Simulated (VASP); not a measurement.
# Cs2Br (Pnnm) in VASP: single point with PBE

Aim: the single point of Cs2Br with PBE.

Program: VASP 6.6.1. These are calculated values, not measurements. Logs are shortened: lines on timing, memory, paths and dates and some standing lists are left out, and cuts for length are marked.

## Step 1: The cell of the first run

It takes space group Pnnm (No. 58, orthorhombic). The conventional cell has a = 8.725 Å, b = 8.889 Å, c = 5.273 Å, α = 90.00°, β = 90.00°, γ = 90.00°. Cs (site symmetry m) has 3 Br at 3.64 to 3.69 Å within 4.8 Å. Br (site symmetry 2/m) has 6 Cs at 3.64 to 3.69 Å within 4.8 Å.

## Step 2: Single point, PBE

Contents of INCAR:

```
  PREC = Accurate
  ENCUT = 520
  EDIFF = 1E-6
  ISMEAR = 0
  SIGMA = 0.1
  LREAL = False
  LASPH = True
  NELM = 80
  ALGO = Normal
  ISIF = 2
  LWAVE = False
  LCHARG = False
  GGA = PE
  NBANDS = 34
```

Contents of KPOINTS:

```
regular mesh
0
Gamma
  4 4 4
```

Contents of POSCAR:

```
Cs2Br
1.0
    8.7250526882      0.0000000000      0.0000000000
    0.0000000000      8.8892750208      0.0000000000
    0.0000000000      0.0000000000      5.2730505978
Cs Br
4 2
Direct
    0.2156222274      0.8002785533      0.5000000000
    0.7156222274      0.6997214467      0.0000000000
    0.7843777726      0.1997214467      0.5000000000
    0.2843777726      0.3002785533      0.0000000000
    0.5000000000      0.5000000000      0.5000000000
    0.0000000000      0.0000000000      0.0000000000
```

Potentials or basis: VASP PAW PBE potentials, release 64 (Cs_sv, Br).

Run with:

```
cat potpaw_PBE.64/Cs_sv/POTCAR potpaw_PBE.64/Br/POTCAR > POTCAR
mpirun -np 1 vasp_std > vasp.out
```

OUTCAR:

```text
PREC = Accurate
   ENCUT = 520
   EDIFF = 1E-6
   ISMEAR = 0
   LREAL = False
   LASPH = True
   NELM = 80
   ISIF = 2
   GGA = PE

 ion  position               nearest neighbor table
   1  0.216  0.800  0.500-
   2  0.716  0.700  0.000-
   3  0.784  0.200  0.500-
   4  0.284  0.300  0.000-
   5  0.500  0.500  0.500-
   6  0.000  0.000  0.000-

  LATTYP: Found a simple orthorhombic cell.
 ALAT       =     5.2730505978
 B/A-ratio  =     1.6546499083
 C/A-ratio  =     1.6857936134

  Lattice vectors:

 A1 = (   0.0000000000,   0.0000000000,   5.2730505978)
 A2 = (   8.7250526882,   0.0000000000,   0.0000000000)
 A3 = (   0.0000000000,   8.8892750208,   0.0000000000)

Analysis of symmetry for initial positions (statically):
=====================================================================
 Subroutine PRICEL returns:
 Original cell was already a primitive cell.

 Routine SETGRP: Setting up the symmetry group for a
 simple orthorhombic supercell.

 Subroutine GETGRP returns: Found  8 space group operations
 (whereof  4 operations were pure point group operations)
 out of a pool of  8 trial point group operations.

The static configuration has the point symmetry C_2h.
 The point group associated with its full space group is D_2h.

Analysis of symmetry for dynamics (positions and initial velocities):
=====================================================================
 Subroutine PRICEL returns:
 Original cell was already a primitive cell.

 Routine SETGRP: Setting up the symmetry group for a
 simple orthorhombic supercell.

 Subroutine GETGRP returns: Found  8 space group operations
 (whereof  4 operations were pure point group operations)
 out of a pool of  8 trial point group operations.

The dynamic configuration has the point symmetry C_2h.
 The point group associated with its full space group is D_2h.

 Subroutine INISYM returns: Found  8 space group operations
 (whereof  4 operations are pure point group operations),
 and found     1 'primitive' translations

----------------------------------------------------------------------------------------

                                     Primitive cell

  volume of cell :     408.9746

  direct lattice vectors                    reciprocal lattice vectors
     8.725052688  0.000000000  0.000000000     0.114612488  0.000000000  0.000000000
     0.000000000  8.889275021  0.000000000     0.000000000  0.112495113  0.000000000
     0.000000000  0.000000000  5.273050598     0.000000000  0.000000000  0.189643543

  length of vectors
     8.725052688  8.889275021  5.273050598     0.114612488  0.112495113  0.189643543

  position of ions in fractional coordinates (direct lattice)
     0.215622227  0.800278553  0.500000000
     0.715622227  0.699721447  0.000000000
     0.784377773  0.199721447  0.500000000
     0.284377773  0.300278553  0.000000000
     0.500000000  0.500000000  0.500000000
     0.000000000  0.000000000  0.000000000

  ion indices of the primitive-cell ions
   primitive index   ion index
                 1           1
                 2           2
                 3           3
                 4           4
                 5           5
                 6           6

----------------------------------------------------------------------------------------

 KPOINTS: regular mesh

Automatic generation of k-mesh.
 Grid dimensions read from file:
 generate k-points for:    4    4    4

 Generating k-lattice:

  Cartesian coordinates                     Fractional coordinates (reciprocal lattice)
     0.028653122  0.000000000  0.000000000     0.250000000  0.000000000  0.000000000
     0.000000000  0.028123778  0.000000000     0.000000000  0.250000000  0.000000000
     0.000000000  0.000000000  0.047410886     0.000000000  0.000000000  0.250000000

  Length of vectors
     0.028653122  0.028123778  0.047410886

  Shift w.r.t. Gamma in fractional coordinates (k-lattice)
     0.000000000  0.000000000  0.000000000

 Subroutine IBZKPT returns following result:
 ===========================================

 Found     27 irreducible k-points:

 Following reciprocal coordinates:
            Coordinates               Weight
  0.000000  0.000000  0.000000      1.000000
  0.250000  0.000000  0.000000      2.000000
  0.500000  0.000000  0.000000      1.000000
  0.000000  0.250000  0.000000      2.000000
  0.250000  0.250000  0.000000      4.000000
  0.500000  0.250000  0.000000      2.000000
[... 16 lines left out ...]
  0.250000  0.250000  0.500000      4.000000
  0.500000  0.250000  0.500000      2.000000
 [... further k-points ...]
   k-points           NKPTS =     27   k-points in BZ     NKDIM =     27   number of bands    NBANDS=     34
   number of dos      NEDOS =    301   number of ions     NIONS =      6
   total plane-waves  NPLWV = 196000
   dimension x,y,z NGX =    70 NGY =   70 NGZ =   40
   dimension x,y,z NGXF=   140 NGYF=  140 NGZF=   80
   ions per type =               4   2
   NGX,Y,Z   is equivalent  to a cutoff of  13.34, 13.09, 12.61 a.u.
   NGXF,Y,Z  is equivalent  to a cutoff of  26.68, 26.18, 25.22 a.u.
 SYSTEM =  unknown system
   PREC   = accura    normal or accurate (medium, high low for compatibility)
   ISTART =      0    job   : 0-new  1-cont  2-samecut
   ICHARG =      2    charge: 1-file 2-atom 10-const
   ISPIN  =      1    spin polarized calculation?
   LNONCOLLINEAR =      F non collinear calculations
   LSORBIT =      F    spin-orbit coupling
   LASPH  =      T    aspherical Exc in radial PAW
   ENCUT  =  520.0 eV  38.22 Ry    6.18 a.u.  16.22 16.53  9.80*2*pi/ulx,y,z
   NELM   =     80;   NELMIN=  2; NELMDL= -5     # of ELM steps
   EDIFF  = 0.1E-05   stopping-criterion for ELM
   LREAL  =      F    real-space projection
   EDIFFG = 0.1E-04   stopping-criterion for IOM
   NSW    =      0    number of steps for IOM
   IBRION =     -1    ionic relax: 0-MD 1-quasi-New 2-CG
   NFREE  =      0    steps in history (QN), initial steepest desc. (CG)
   ISIF   =      2    stress and relaxation
   ISYM   =      2    0-nonsym 1-usesym 2-fastsym
   POTIM  = 0.5000    time-step for ionic-motion
   TEBEG  =    0.0;   TEEND  =   0.0 temperature during run
   PSTRESS=    0.0 pullay stress
   NELECT =      50.0000    total number of electrons
   NUPDOWN=      -1.0000    fix difference up-down
   EMIN   =  10.00;   EMAX   =-10.00  energy-range for DOS
   EFERMI =   0.00;   METHOD = LEGACY
   ISMEAR =     0;   SIGMA  =   0.10  broadening in eV -4-tet -1-fermi 0-gaus
   EFERMI_NEDOS =   21; number of points for ismear=-14 and -15
   IALGO  =     38    algorithm
   IMIX   =      4    mixing-type and parameters
     AMIX     =   0.40;   BMIX     =  1.00
     AMIX_MAG =   1.60;   BMIX_MAG =  1.00
  volume/ion in A,a.u.               =      68.16       459.98
  Fermi-wavevector in a.u.,A,eV,Ry     =   0.812517  1.535435  8.982358  0.660185
  Thomas-Fermi vector in A             =   1.922075
   LORBIT       =      0    0 simple, 1 ext, 2 COOP (PROOUT), +10 PAW based schemes
   GGA     = PE    functional components
   LHFCALC =     F    Hartree Fock is set to
   AEXX    =    0.0000 exact exchange contribution
   IVDW    =     0    specifies the selected vdW correction
   LEPSILON=     F    determine dielectric tensor
   LRPA    =     F    only Hartree local field effects (RPA)
 non-spin polarized calculation
 Gauss-broadening in eV      SIGMA  =   0.10
  energy-cutoff  :      520.00
  volume of cell :      408.97
 maximum number of plane-waves:     11044
 NGX is ok and might be reduce to    70

 number of electron      49.9999997 magnetization

 Free energy of the ion-electron system (eV)
  ---------------------------------------------------
  ext. energy  EPLUGINS =         0.00000000
  ---------------------------------------------------
  free energy    TOTEN  =       -13.51914595 eV

  energy without entropy =      -13.50636218  energy(sigma->0) =      -13.51275406

 E-fermi :   1.6708     XC(G=0):  -6.2864

 val. band max:        1.5984997351   @ k =   0.5000   0.2500   0.2500
 cond. band min:       1.7064680548   @ k =   0.5000   0.5000   0.2500
 fundamental gap:      0.1079683197
 Fermi energy:         1.6707884073

 k-point     1 :       0.0000    0.0000    0.0000
  band No.  band energies     occupation
      1     -22.1294      2.00000
      2     -22.1163      2.00000
      3     -22.1156      2.00000
      4     -22.1098      2.00000
      5     -14.5864      2.00000
      6     -14.5429      2.00000
[... 26 lines left out ...]
     33       4.2058      0.00000
     34       4.3037      0.00000

 k-point     2 :       0.2500    0.0000    0.0000
  band No.  band energies     occupation
      1     -22.1274      2.00000
      2     -22.1178      2.00000
      3     -22.1152      2.00000
      4     -22.1106      2.00000
      5     -14.5800      2.00000
      6     -14.5493      2.00000
[... 26 lines left out ...]
     33       4.0466      0.00000
     34       4.2578      0.00000

 k-point     3 :       0.5000    0.0000    0.0000
  band No.  band energies     occupation
      1     -22.1227      2.00000
      2     -22.1227      2.00000
      3     -22.1128      2.00000
      4     -22.1128      2.00000
      5     -14.5647      2.00000
      6     -14.5647      2.00000
[... 26 lines left out ...]
     33       4.2060      0.00000
     34       4.2061      0.00000

 k-point     4 :       0.0000    0.2500    0.0000
  band No.  band energies     occupation
      1     -22.1275      2.00000
      2     -22.1183      2.00000
      3     -22.1147      2.00000
      4     -22.1105      2.00000
      5     -14.5800      2.00000
      6     -14.5493      2.00000
[... 26 lines left out ...]
     33       4.2402      0.00000
     34       4.2412      0.00000

 k-point     5 :       0.2500    0.2500    0.0000
  band No.  band energies     occupation
      1     -22.1258      2.00000
      2     -22.1178      2.00000
      3     -22.1161      2.00000
      4     -22.1115      2.00000
      5     -14.5755      2.00000
      6     -14.5538      2.00000
[... 621 lines left out ...]
 k-point    22 :       0.0000    0.2500    0.5000
  band No.  band energies     occupation
      1     -22.1151      2.00000
      2     -22.1151      2.00000
      3     -22.1124      2.00000
      4     -22.1124      2.00000
      5     -14.5640      2.00000
      6     -14.5640      2.00000
[... 26 lines left out ...]
     33       4.1520      0.00000
     34       4.1520      0.00000

 k-point    23 :       0.2500    0.2500    0.5000
  band No.  band energies     occupation
      1     -22.1151      2.00000
      2     -22.1149      2.00000
      3     -22.1126      2.00000
      4     -22.1124      2.00000
      5     -14.5640      2.00000
      6     -14.5640      2.00000
[... 26 lines left out ...]
     33       4.1634      0.00000
     34       4.2405      0.00000

 k-point    24 :       0.5000    0.2500    0.5000
  band No.  band energies     occupation
      1     -22.1149      2.00000
      2     -22.1149      2.00000
      3     -22.1126      2.00000
      4     -22.1126      2.00000
      5     -14.5640      2.00000
      6     -14.5640      2.00000
[... 26 lines left out ...]
     33       4.1627      0.00000
     34       4.1656      0.00000

 [... further k-points ...]

------------------------ aborting loop because EDIFF is reached ----------------------------------------

  FORCE on cell =-STRESS in cart. coord.  units (eV):
  Direction    XX          YY          ZZ          XY          YZ          ZX
  --------------------------------------------------------------------------------------
  -------------------------------------------------------------------------------------
  Total        0.8700863      0.6914546      0.2204313      0.0000000      0.0000000      0.0000000
  in kB        3.4086043      2.7088062      0.8635500      0.0000000      0.0000000      0.0000000
  external PRESSURE =       2.3269868 kB  Pullay stress =       0.0000000 kB

 VOLUME and BASIS-vectors are now :
 -----------------------------------------------------------------------------
  energy-cutoff  :      520.00
  volume of cell :      408.97
      direct lattice vectors                 reciprocal lattice vectors
     8.725052688  0.000000000  0.000000000     0.114612488  0.000000000  0.000000000
     0.000000000  8.889275021  0.000000000     0.000000000  0.112495113  0.000000000
     0.000000000  0.000000000  5.273050598     0.000000000  0.000000000  0.189643543

 POSITION                                       TOTAL-FORCE (eV/Angst)
 -----------------------------------------------------------------------------------
      1.88132      7.11390      2.63653        -0.000589     -0.000308     -0.000000
      6.24384      6.22002      0.00000        -0.000589      0.000308     -0.000000
      6.84374      1.77538      2.63653         0.000589      0.000308      0.000000
      2.48121      2.66926      0.00000         0.000589     -0.000308      0.000000
      4.36253      4.44464      2.63653         0.000000      0.000000      0.000000
      0.00000      0.00000      0.00000         0.000000      0.000000      0.000000
 -----------------------------------------------------------------------------------
    total drift:                               -0.000000     -0.000000      0.000000

  FREE ENERGIE OF THE ION-ELECTRON SYSTEM (eV)
  ---------------------------------------------------
  free  energy   TOTEN  =       -13.5191459489 eV

  energy  without entropy=      -13.5063621783  energy(sigma->0) =      -13.51275406
```

Wall time 14 min (1 thread of Oxide Virtual Turin-like, shared host); peak memory 0.59 GiB.

Results:

```yaml
Free_energy: -13.5191 eV
Pressure: 0.2 GPa
Band_gap_on_the_k_mesh: zero (bands 25 and 26 overlap by 1.08 eV)
```

Caveat: spin-orbit coupling is left out, which moves the levels of the heavy elements.

The gap in the log of VASP goes by the Fermi energy; the results here count the filled bands.